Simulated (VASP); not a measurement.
A run of VASP 6.6.1:

File INCAR:

```
SYSTEM = Ta3TiGe8
PREC = Accurate
ENCUT = 520
EDIFF = 1E-6
ISMEAR = 0
SIGMA = 0.1
LREAL = .False.
LASPH = .True.
NELM = 100
ALGO = Normal
ISIF = 2
LWAVE = .False.
LCHARG = .False.
GGA = PE
NBANDS = 90
KPAR = 2
```

KPOINTS

```
Automatic mesh
0
Gamma
  8 8 4
  0 0 0
```

File POSCAR:

```
Ta3TiGe8
1.0
    2.5292496686     -4.3853718498      0.0000000000
    2.5292496686      4.3853718498      0.0000000000
    0.0000000000      0.0000000000      8.8814093980
Ti Ta Ge
1 3 8
Direct
    0.5000000000      0.5000000000      0.0000000000
    0.0000000000      0.5000000000      0.7494076888
    0.5000000000      0.0000000000      0.2505923112
    0.0000000000      0.0000000000      0.5000000000
    0.8339083307      0.6592848356      0.2478775483
    0.3407151644      0.1660916693      0.7521224517
    0.1660916693      0.3407151644      0.2478775483
    0.6592848356      0.8339083307      0.7521224517
    0.6608003473      0.3391996527      0.5000000000
    0.1590186696      0.8409813304      0.0000000000
    0.3391996527      0.6608003473      0.5000000000
    0.8409813304      0.1590186696      0.0000000000
```

Potentials or basis: VASP PAW PBE potentials, release 64 (Ti_sv, Ta_pv, Ge_d).

The run is started by

```console
$ cat potpaw_PBE.64/Ti_sv/POTCAR potpaw_PBE.64/Ta_pv/POTCAR potpaw_PBE.64/Ge_d/POTCAR > POTCAR
$ mpirun -np 2 vasp_std > vasp.out
```

Hardware: 2 MPI ranks on Intel(R) Xeon(R) 6975P-C (Granite Rapids), with other jobs on the host.

Question: Estimate the wall time of this run.

Answer: Run time: 16 min on 2 MPI ranks on Intel(R) Xeon(R) 6975P-C (Granite Rapids) (shared host), peak memory 0.9 GiB a rank. Counts: scf iterations 19, k points 63.
